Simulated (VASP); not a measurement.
# Ti3C in VASP: a series of runs, part 2 of 2

VASP 6.6.1. The steps go on from the part before.

**3. Single point, PBE**

INCAR

```
SYSTEM = Ti3C
ALGO     = Normal         ! electronic algorithm
DIPOL    = 0.5 0.5 0.352
EDIFF    = 1E-7           ! SCF threshold, eV
ENCUT    = 520            ! plane-wave cutoff, eV
GGA      = PE             ! functional
IDIPOL   = 3            
ISIF     = 2              ! what is computed and relaxed
ISMEAR   = 0              ! smearing method
LASPH    = .True.         ! aspherical terms in the spheres
LCHARG   = .False.        ! write CHGCAR
LDIPOL   = .True.       
LREAL    = .False.        ! projectors in reciprocal space
LWAVE    = .False.        ! write WAVECAR
NBANDS   = 28             ! bands
NELM     = 60             ! most SCF steps
PREC     = Accurate       ! precision mode
SIGMA    = 0.1            ! smearing width, eV
```

KPOINTS

```
k-points
0
Gamma
  10 10 1
  0 0 0
```

POSCAR

```
Ti3C
1.0
    2.8192036111      0.0000000000      0.0000000000
   -0.9397345370      2.6579706546      0.0000000000
    0.0000000000      0.0000000000     19.8263803360
Ti C
3 1
Direct
    0.5000000000      0.5000000000      0.2017514005
    0.0000000000      0.0000000000      0.3111715305
    0.5000000000      0.5000000000      0.4199647235
    0.8333333333      1.0000000000      0.4737638734
```

Potentials or basis: VASP PAW PBE potentials, release 64 (Ti_sv, C).

Launch:

```sh
cat potpaw_PBE.64/Ti_sv/POTCAR potpaw_PBE.64/C/POTCAR > POTCAR
mpirun -np 1 vasp_std > vasp.out
```

OUTCAR:

```text
SYSTEM = Ti3C
   EDIFF = 1E-7
   ENCUT = 520
   GGA = PE
   ISIF = 2
   ISMEAR = 0
   LASPH = .True.
   LREAL = .False.
   NELM = 60
   PREC = Accurate

 ion  position               nearest neighbor table
   1  0.500  0.500  0.202-   2 2.71   2 2.71
   2  0.000  0.000  0.311-   3 2.70   3 2.70   1 2.71   1 2.71
   3  0.500  0.500  0.420-   4 1.77   4 2.21   4 2.21   2 2.70   2 2.70
   4  0.833  0.000  0.474-   3 1.77   3 2.21   3 2.21

  LATTYP: Found a base centered orthorhombic cell.
 ALAT       =     3.2553359276
 B/A-ratio  =     1.4142135624
 C/A-ratio  =     6.0904253132

  Lattice vectors:

 A1 = (   2.8192036111,   0.0000000000,   0.0000000000)
 A2 = (  -0.9397345370,   2.6579706546,   0.0000000000)
 A3 = (   0.0000000000,   0.0000000000,  19.8263803360)

Analysis of symmetry for initial positions (statically):
=====================================================================
 Subroutine PRICEL returns:
 Original cell was already a primitive cell.

 Routine SETGRP: Setting up the symmetry group for a
 base centered orthorhombic supercell.

 Subroutine GETGRP returns: Found  1 space group operations
 (whereof  1 operations were pure point group operations)
 out of a pool of  8 trial point group operations.

The static configuration has the point symmetry C_1 .

Analysis of symmetry for dynamics (positions and initial velocities):
=====================================================================
 Subroutine PRICEL returns:
 Original cell was already a primitive cell.

 Routine SETGRP: Setting up the symmetry group for a
 base centered orthorhombic supercell.

 Subroutine GETGRP returns: Found  1 space group operations
 (whereof  1 operations were pure point group operations)
 out of a pool of  8 trial point group operations.

The dynamic configuration has the point symmetry C_1 .

 Subroutine INISYM returns: Found  1 space group operations
 (whereof  1 operations are pure point group operations),
 and found     1 'primitive' translations

----------------------------------------------------------------------------------------

                                     Primitive cell

  volume of cell :     148.5662

  direct lattice vectors                    reciprocal lattice vectors
     2.819203611  0.000000000  0.000000000     0.354710102  0.125408959  0.000000000
    -0.939734537  2.657970655  0.000000000     0.000000000  0.376226878  0.000000000
     0.000000000  0.000000000 19.826380336     0.000000000  0.000000000  0.050437850

  length of vectors
     2.819203611  2.819203611 19.826380336     0.376226878  0.376226878  0.050437850

  position of ions in fractional coordinates (direct lattice)
     0.500000000  0.500000000  0.201751401
     0.000000000  0.000000000  0.311171530
     0.500000000  0.500000000  0.419964724
     0.833333333  0.000000000  0.473763873

  ion indices of the primitive-cell ions
   primitive index   ion index
                 1           1
                 2           2
                 3           3
                 4           4

----------------------------------------------------------------------------------------

 KPOINTS: k-points

[... 27 lines left out ...]
  0.200000 -0.000000  0.000000      2.000000
  0.000000  0.200000  0.000000      2.000000
  0.300000  0.000000  0.000000      2.000000
[... 16 lines left out ...]
 -0.300000  0.100000  0.000000      2.000000
  0.100000 -0.300000  0.000000      2.000000
 [... further k-points ...]
   k-points           NKPTS =     52   k-points in BZ     NKDIM =     52   number of bands    NBANDS=     28
   number of dos      NEDOS =    301   number of ions     NIONS =      4
   total plane-waves  NPLWV =  86400
   dimension x,y,z NGX =    24 NGY =   24 NGZ =  150
   dimension x,y,z NGXF=    48 NGYF=   48 NGZF=  300
   ions per type =               3   1
   NGX,Y,Z   is equivalent  to a cutoff of  14.15, 14.15, 12.58 a.u.
   NGXF,Y,Z  is equivalent  to a cutoff of  28.31, 28.31, 25.16 a.u.
 SYSTEM =  Ti3C
   PREC   = accura    normal or accurate (medium, high low for compatibility)
   ISTART =      0    job   : 0-new  1-cont  2-samecut
   ICHARG =      2    charge: 1-file 2-atom 10-const
   ISPIN  =      1    spin polarized calculation?
   LNONCOLLINEAR =      F non collinear calculations
   LSORBIT =      F    spin-orbit coupling
   LASPH  =      T    aspherical Exc in radial PAW
   ENCUT  =  520.0 eV  38.22 Ry    6.18 a.u.   5.24  5.24 36.86*2*pi/ulx,y,z
   NELM   =     60;   NELMIN=  2; NELMDL= -5     # of ELM steps
   EDIFF  = 0.1E-06   stopping-criterion for ELM
   LREAL  =      F    real-space projection
   EDIFFG = 0.1E-05   stopping-criterion for IOM
   NSW    =      0    number of steps for IOM
   IBRION =     -1    ionic relax: 0-MD 1-quasi-New 2-CG
   NFREE  =      0    steps in history (QN), initial steepest desc. (CG)
   ISIF   =      2    stress and relaxation
   ISYM   =      2    0-nonsym 1-usesym 2-fastsym
   POTIM  = 0.5000    time-step for ionic-motion
   TEBEG  =    0.0;   TEEND  =   0.0 temperature during run
   PSTRESS=    0.0 pullay stress
   NELECT =      40.0000    total number of electrons
   NUPDOWN=      -1.0000    fix difference up-down
   EMIN   =  10.00;   EMAX   =-10.00  energy-range for DOS
   EFERMI =   0.00;   METHOD = LEGACY
   ISMEAR =     0;   SIGMA  =   0.10  broadening in eV -4-tet -1-fermi 0-gaus
   EFERMI_NEDOS =   21; number of points for ismear=-14 and -15
   IALGO  =     38    algorithm
   IMIX   =      4    mixing-type and parameters
     AMIX     =   0.40;   BMIX     =  1.00
     AMIX_MAG =   1.60;   BMIX_MAG =  1.00
  volume/ion in A,a.u.               =      37.14       250.64
  Fermi-wavevector in a.u.,A,eV,Ry     =   1.057113  1.997654 15.204350  1.117488
  Thomas-Fermi vector in A             =   2.192374
   LORBIT       =      0    0 simple, 1 ext, 2 COOP (PROOUT), +10 PAW based schemes
   GGA     = PE    functional components
   LHFCALC =     F    Hartree Fock is set to
   AEXX    =    0.0000 exact exchange contribution
   IVDW    =     0    specifies the selected vdW correction
   LEPSILON=     F    determine dielectric tensor
   LRPA    =     F    only Hartree local field effects (RPA)
 non-spin polarized calculation
 Gauss-broadening in eV      SIGMA  =   0.10
  energy-cutoff  :      520.00
  volume of cell :      148.57
 maximum number of plane-waves:      4027
 NGX is ok and might be reduce to    24
   NGX = 11   NGY = 11   NGZ = 73

 number of electron      39.9999993 magnetization

 dipolmoment           0.000000      0.000000      0.091421 electrons x Angstroem

 Free energy of the ion-electron system (eV)
  ---------------------------------------------------
  ext. energy  EPLUGINS =         0.00000000
  ---------------------------------------------------
  free energy    TOTEN  =       -28.83455046 eV

  energy without entropy =      -28.79884015  energy(sigma->0) =      -28.81669531

 E-fermi :  -0.2948     XC(G=0):  -5.3348

 val. band max:       -0.2952059814   @ k =   0.5000  -0.0000   0.0000
 cond. band min:      -0.2906193875   @ k =  -0.4000   0.1000   0.0000
 fundamental gap:      0.0045865939
 Fermi energy:        -0.2948490328

 k-point     1 :       0.0000    0.0000    0.0000
  band No.  band energies     occupation
      1     -56.9269      2.00000
      2     -56.6147      2.00000
      3     -56.0687      2.00000
      4     -33.3569      2.00000
      5     -32.9504      2.00000
      6     -32.8956      2.00000
[... 733 lines left out ...]
     27       2.2512      0.00000
     28       2.6658      0.00000

 [... further k-points ...]

------------------------ aborting loop because EDIFF is reached ----------------------------------------

 vacuum level on the upper side and lower side of the slab       (xc-potential included)         0.906        -1.290

  FORCE on cell =-STRESS in cart. coord.  units (eV):
  Direction    XX          YY          ZZ          XY          YZ          ZX
  --------------------------------------------------------------------------------------
  -------------------------------------------------------------------------------------
  Total        1.3664443      4.9503272      1.6043282      1.4824155      2.5821589      1.6299879
  in kB       14.7360960     53.3856368     17.3014999     15.9867609     27.8466841     17.5782206
  external PRESSURE =      28.4744109 kB  Pullay stress =       0.0000000 kB

 VOLUME and BASIS-vectors are now :
 -----------------------------------------------------------------------------
  energy-cutoff  :      520.00
  volume of cell :      148.57
      direct lattice vectors                 reciprocal lattice vectors
     2.819203611  0.000000000  0.000000000     0.354710102  0.125408959  0.000000000
    -0.939734537  2.657970655  0.000000000     0.000000000  0.376226878  0.000000000
     0.000000000  0.000000000 19.826380336     0.000000000  0.000000000  0.050437850

 POSITION                                       TOTAL-FORCE (eV/Angst)
 -----------------------------------------------------------------------------------
      0.93973      1.32899      4.00000        -0.032103     -0.016362      0.111203
      0.00000      0.00000      6.16941         0.207209      0.274636     -0.950732
      0.93973      1.32899      8.32638        -1.992234     -3.168407      0.791257
      2.34934      0.00000      9.39302         1.817128      2.910133      0.048272
 -----------------------------------------------------------------------------------
    total drift:                                0.000015      0.000002      0.000208

  FREE ENERGIE OF THE ION-ELECTRON SYSTEM (eV)
  ---------------------------------------------------
  free  energy   TOTEN  =       -28.8345504646 eV

  energy  without entropy=      -28.7988401459  energy(sigma->0) =      -28.81669531

 vacuum level on the upper side and lower side of the slab         6.152         3.895
```

Wall time 13 min (1 thread of Intel Xeon 8259CL, shared host); peak memory 0.38 GiB.

Results:

```yaml
Free_energy: -28.8346 eV
Largest_force: 3.825 eV/Å
Band_gap_on_the_k_mesh: zero (bands 20 and 21 overlap by 0.36 eV)
```

Forces on the atoms (eV/Å):
```
Ti  -0.032 -0.016  0.111
Ti   0.207  0.275 -0.951
Ti  -1.992 -3.168  0.791
C    1.817  2.910  0.048
```

**4. Single point, PBE**

INCAR

```
SYSTEM = Ti3C
ALGO = Normal
DIPOL = 0.5 0.5 0.353
EDIFF = 1E-7
ENCUT = 520
GGA = PE
IDIPOL = 3
ISIF = 2
ISMEAR = 0
LASPH = .TRUE.
LCHARG = .TRUE.
LDIPOL = .TRUE.
LELF = .TRUE.
LREAL = .FALSE.
LVACPOTAV = .TRUE.
LVHAR = .TRUE.
LWAVE = .FALSE.
NBANDS = 28
NELM = 80
PREC = Accurate
SIGMA = 0.1
```

KPOINTS

```
k-points
0
G
  10 10 1
  0 0 0
```

POSCAR, as its differences from that of step 3:

```diff
@@ -11,2 +11,2 @@
     0.5000000000      0.5000000000      0.4199647235
-    0.8333333333      1.0000000000      0.4737638734
+    0.6666666667      1.0000000000      0.4810562235
```

Launch:

```sh
cat potpaw_PBE.64/Ti_sv/POTCAR potpaw_PBE.64/C/POTCAR > POTCAR
mpirun -np 1 vasp_std > vasp.out
```

Run time: 13 min. Hardware: 1 thread of Intel Xeon 8259CL, shared host; peak memory 0.39 GiB.

The run converged. Its results:

* Free energy: -28.2683 eV
* Largest force: 2.693 eV/Å
* Band gap on the k mesh: zero (bands 20 and 21 overlap by 0.31 eV)

Forces in eV/Å, atoms in the order of the input:
```
Ti  -0.028 -0.013  0.202
Ti   0.209  0.355 -1.051
Ti  -0.769 -2.452  0.806
C    0.588  2.110  0.043
```

Levels at points of the mesh, in eV from the Fermi level:
| k point | band 18 | band 19 | band 20 | band 21 | band 22 | band 23 |
| --- | --- | --- | --- | --- | --- | --- |
| (0.00, 0.00, 0.00) | -0.35 | -0.17 | 0.01 | 0.72 | 0.92 | 1.16 |
| (0.50, 0.00, 0.00) | -0.71 | -0.44 | -0.19 | 0.09 | 0.26 | 1.08 |
| (0.00, 0.50, 0.00) | -0.37 | -0.34 | -0.04 | 0.28 | 0.48 | 1.14 |
| (0.50, 0.50, 0.00) | -1.40 | -0.46 | -0.27 | 0.37 | 1.69 | 1.97 |

**5. Relaxation of the atoms, PBE**

INCAR

```
  PREC = Accurate
  ENCUT = 520
  EDIFF = 1E-6
  ISMEAR = 0
  SIGMA = 0.1
  LREAL = False
  LASPH = True
  NELM = 60
  ALGO = Fast
  ISIF = 2
  LWAVE = False
  LCHARG = False
  LDIPOL = True
  IDIPOL = 3
  DIPOL = 0.5 0.5 0.357
  GGA = PE
  IBRION = 2
  NSW = 36
  EDIFFG = -0.025
```

KPOINTS

```
Automatic mesh
0
Gamma
  10 10 1
```

POSCAR

```
Ti3C
1.0
    2.8192036111      0.0000000000      0.0000000000
   -0.9397345370      2.6579706546      0.0000000000
    0.0000000000      0.0000000000     19.8263803360
Ti C
3 1
Selective dynamics
Direct
    0.5000000000      0.5000000000      0.2017514005  F F F
    0.0000000000      0.0000000000      0.3111715305  F F F
    0.5000000000      0.5000000000      0.4199647235  F F F
    0.6666666667      1.0000000000      0.4936039847  F F T
```

Launch:

```sh
cat potpaw_PBE.64/Ti_sv/POTCAR potpaw_PBE.64/C/POTCAR > POTCAR
mpirun -np 1 vasp_std > vasp.out
```

Run time: 38 min. Hardware: 1 thread of Oxide Virtual Turin-like, shared host; peak memory 0.36 GiB.

The run converged. Its results:

```yaml
Free_energy: -28.2684 eV
Energy_gained_by_relaxing: 55.2 meV/atom
Ionic_steps: 5
Band_gap_on_the_k_mesh: zero (bands 20 and 21 overlap by 0.31 eV)
```

Step by step:
| step | energy change (eV) | largest force on free atoms (eV/Å) | pressure (GPa) |
| --- | --- | --- | --- |
| 1 | 0.0000 | 1.5713 | -0.20 |
| 2 | -0.1053 | 1.2006 | 0.60 |
| 3 | -0.2140 | 0.4022 | 3.31 |
| 4 | -0.2191 | 0.1770 | 2.53 |
| 5 | -0.2206 | 0.0159 | 2.76 |

Final structure:
```yaml
crystal:
  lattice:
    - [2.81920, 0.00000, 0.00000]
    - [-0.93973, 2.65797, 0.00000]
    - [0.00000, 0.00000, 19.82638]
  atoms:
    - { symbol: Ti, position: [0.50000, 0.50000, 0.20175] }
    - { symbol: Ti, position: [0.00000, 0.00000, 0.31117] }
    - { symbol: Ti, position: [0.50000, 0.50000, 0.41996] }
    - { symbol: C, position: [0.66667, 0.00000, 0.48132] }
```

Levels at points of the mesh, in eV from the Fermi level:
| k point | band 16 | band 17 | band 18 | band 19 | band 20 | band 21 | band 22 | band 23 | band 24 |
| --- | --- | --- | --- | --- | --- | --- | --- | --- | --- |
| (0.00, 0.00, 0.00) | -2.87 | -1.13 | -0.34 | -0.17 | 0.01 | 0.72 | 0.93 | 1.16 | 1.43 |
| (0.50, 0.00, 0.00) | -1.95 | -1.71 | -0.70 | -0.44 | -0.19 | 0.09 | 0.26 | 1.08 | 2.42 |
| (0.00, 0.50, 0.00) | -1.86 | -0.99 | -0.37 | -0.34 | -0.04 | 0.28 | 0.48 | 1.14 | 1.71 |
| (0.50, 0.50, 0.00) | -1.88 | -1.74 | -1.40 | -0.47 | -0.27 | 0.37 | 1.69 | 1.97 | 2.07 |

**6. Relaxation of the atoms, PBE**

INCAR

```
SYSTEM = Ti3C
PREC     = Accurate       ! precision mode
ENCUT    = 520            ! plane-wave cutoff, eV
EDIFF    = 1E-6           ! SCF threshold, eV
ISMEAR   = 0              ! smearing method
SIGMA    = 0.1            ! smearing width, eV
LREAL    = .FALSE.        ! projectors in reciprocal space
LASPH    = .TRUE.         ! aspherical terms in the spheres
NELM     = 60             ! most SCF steps
ALGO     = Fast           ! electronic algorithm
ISIF     = 2              ! what is computed and relaxed
LWAVE    = .FALSE.        ! write WAVECAR
LCHARG   = .FALSE.        ! write CHGCAR
LDIPOL   = .TRUE.       
IDIPOL   = 3            
DIPOL    = 0.5 0.5 0.360
GGA      = PE             ! functional
IBRION   = 2              ! ionic algorithm
NSW      = 36             ! ionic steps
EDIFFG   = -0.025         ! ionic threshold
```

KPOINTS

```
Automatic mesh
0
G
  10 10 1
  0 0 0
```

POSCAR, as its differences from that of step 5:

```diff
@@ -12,2 +12,2 @@
     0.5000000000      0.5000000000      0.4199647235  F F F
-    0.6666666667      1.0000000000      0.4936039847  F F T
+    0.5000000000      0.8333333333      0.5089862814  F F T
```

Potentials or basis: VASP PAW PBE potentials, release 64 (Ti_sv, C).

Launch:

```sh
cat potpaw_PBE.64/Ti_sv/POTCAR potpaw_PBE.64/C/POTCAR > POTCAR
mpirun -np 1 vasp_std > vasp.out
```

It took 44 min on 1 thread of Oxide Virtual Turin-like, shared host; peak memory 0.36 GiB.

The run converged. Its results:

| Property | Result |
| --- | --- |
| Free energy | -27.4672 eV |
| Energy gained by relaxing | 51.1 meV/atom |
| Ionic steps | 3 |
| Band gap on the k mesh | zero (bands 20 and 21 overlap by 0.42 eV) |

The path:
| step | energy change (eV) | largest force on free atoms (eV/Å) | pressure (GPa) |
| --- | --- | --- | --- |
| 1 | 0.0000 | 1.6436 | -1.47 |
| 2 | -0.1142 | 1.2051 | -0.77 |
| 3 | -0.2045 | 0.0134 | 0.72 |

Final structure:
```cif
data_structure
_symmetry_space_group_name_H-M 'P 1'
_symmetry_Int_Tables_number 1
_cell_length_a 2.8192
_cell_length_b 2.8192
_cell_length_c 19.8264
_cell_angle_alpha 90.000
_cell_angle_beta 90.000
_cell_angle_gamma 109.471
_cell_volume 148.57
loop_
_atom_site_label
_atom_site_type_symbol
_atom_site_fract_x
_atom_site_fract_y
_atom_site_fract_z
_atom_site_occupancy
Ti1 Ti 0.50000 0.50000 0.20175 1
Ti2 Ti 0.00000 0.00000 0.31117 1
Ti3 Ti 0.50000 0.50000 0.41996 1
C1 C 0.50000 0.83333 0.49800 1
```

Levels at points of the mesh, in eV from the Fermi level:
| k point | band 17 | band 18 | band 19 | band 20 | band 21 | band 22 | band 23 | band 24 |
| --- | --- | --- | --- | --- | --- | --- | --- | --- |
| (0.00, 0.00, 0.00) | -0.79 | -0.30 | -0.06 | 0.15 | 0.72 | 0.97 | 1.13 | 1.38 |
| (0.50, 0.00, 0.00) | -1.65 | -0.60 | -0.38 | -0.08 | 0.02 | 0.60 | 1.09 | 2.58 |
| (0.00, 0.50, 0.00) | -1.21 | -0.73 | -0.36 | -0.23 | 0.13 | 0.48 | 1.20 | 2.16 |
| (0.50, 0.50, 0.00) | -1.80 | -1.32 | -0.71 | -0.33 | 0.44 | 0.72 | 1.78 | 2.06 |

**7. Relaxation of the atoms, PBE**

INCAR

```
ALGO = Fast ; DIPOL = 0.5 0.5 0.358
EDIFF = 1E-7 ; EDIFFG = -0.025
ENCUT = 520 ; GGA = PE
IBRION = 2 ; IDIPOL = 3
ISIF = 2 ; ISMEAR = 0
LASPH = True ; LCHARG = False
LDIPOL = True ; LREAL = False
LWAVE = False ; NELM = 80
NSW = 36 ; PREC = Accurate
SIGMA = 0.1
```

KPOINTS

```
k-points
0
Gamma
  10 10 1
```

POSCAR, as its differences from that of step 6:

```diff
@@ -12,2 +12,2 @@
     0.5000000000      0.5000000000      0.4199647235  F F F
-    0.5000000000      0.8333333333      0.5089862814  F F T
+    0.6666666667      1.1666666667      0.4986477697  F F T
```

Launch:

```sh
cat potpaw_PBE.64/Ti_sv/POTCAR potpaw_PBE.64/C/POTCAR > POTCAR
mpirun -np 1 vasp_std > vasp.out
```

Run time: 68 min. Hardware: 1 thread of Oxide Virtual Turin-like, shared host; peak memory 0.38 GiB.

Results (log left out):

```yaml
Free_energy: -28.0455 eV
Energy_gained_by_relaxing: 63.1 meV/atom
Ionic_steps: 14
Band_gap_on_the_k_mesh: zero (bands 20 and 21 overlap by 0.64 eV)
```

Step by step:
| step | energy change (eV) | largest force on free atoms (eV/Å) | pressure (GPa) |
| --- | --- | --- | --- |
| 1 | 0.0000 | 1.8126 | -0.86 |
| 2 | -0.1393 | 1.3424 | -0.03 |
| 3 | -0.2523 | 0.0817 | 1.97 |
| 4 | -0.2525 | 0.0286 | 1.84 |
| 5 | -0.2525 | 0.0271 | 1.84 |
| 6 | -0.2525 | 0.0277 | 1.84 |
| 7 | -0.2525 | 0.0271 | 1.84 |
| 8 | -0.2525 | 0.0267 | 1.84 |
| 9 | -0.2525 | 0.0271 | 1.84 |
| 10 | -0.2525 | 0.0270 | 1.84 |
| 11 | -0.2525 | 0.0268 | 1.84 |
| 12 | -0.2525 | 0.0265 | 1.84 |
| 13 | -0.2525 | 0.0257 | 1.84 |
| 14 | -0.2525 | 0.0242 | 1.84 |

Final structure:
```
Ti C
1.0
     2.81920    0.00000    0.00000
    -0.93973    2.65797    0.00000
     0.00000    0.00000   19.82638
Ti C
3 1
Direct
  0.50000 0.50000 0.20175
  0.00000 0.00000 0.31117
  0.50000 0.50000 0.41996
  0.66667 0.16667 0.48660
```

Levels at points of the mesh, in eV from the Fermi level:
```tsv
k point	band 17	band 18	band 19	band 20	band 21	band 22	band 23	band 24
(0.00, 0.00, 0.00)	-0.88	-0.21	-0.13	-0.03	0.70	0.79	1.20	1.22
(0.50, 0.00, 0.00)	-1.68	-0.60	-0.44	-0.08	0.03	0.35	1.14	2.40
(0.00, 0.50, 0.00)	-1.37	-0.49	-0.39	-0.16	0.20	0.38	1.17	2.54
(0.50, 0.50, 0.00)	-1.78	-1.16	-0.60	-0.33	0.28	1.05	1.85	2.18
```

**8. Summary**

```csv
task,cell,atoms held fixed (from 0),gap on the mesh (eV),largest force (eV/Å)
single point,"as given, atomic positions A",-,none,2.53
single point,"as given, atomic positions B",-,none,3.83
single point,"as given, atomic positions C",-,none,2.69
relaxation of the atoms,"atoms relaxed, atomic positions D","[0, 1, 2, 3]",none,-
relaxation of the atoms,"atoms relaxed, atomic positions E","[0, 1, 2, 3]",none,-
relaxation of the atoms,"atoms relaxed, atomic positions F","[0, 1, 2, 3]",none,-
```

Alike in all rows: level PBE; potentials or basis VASP PAW PBE potentials, release 64 (Ti_sv, C); no spin polarisation; k mesh 10 × 10 × 1; cutoff (eV) 520; smearing gaussian 0.1 eV.

Absolute energies hang on the potentials; compare differences alone.
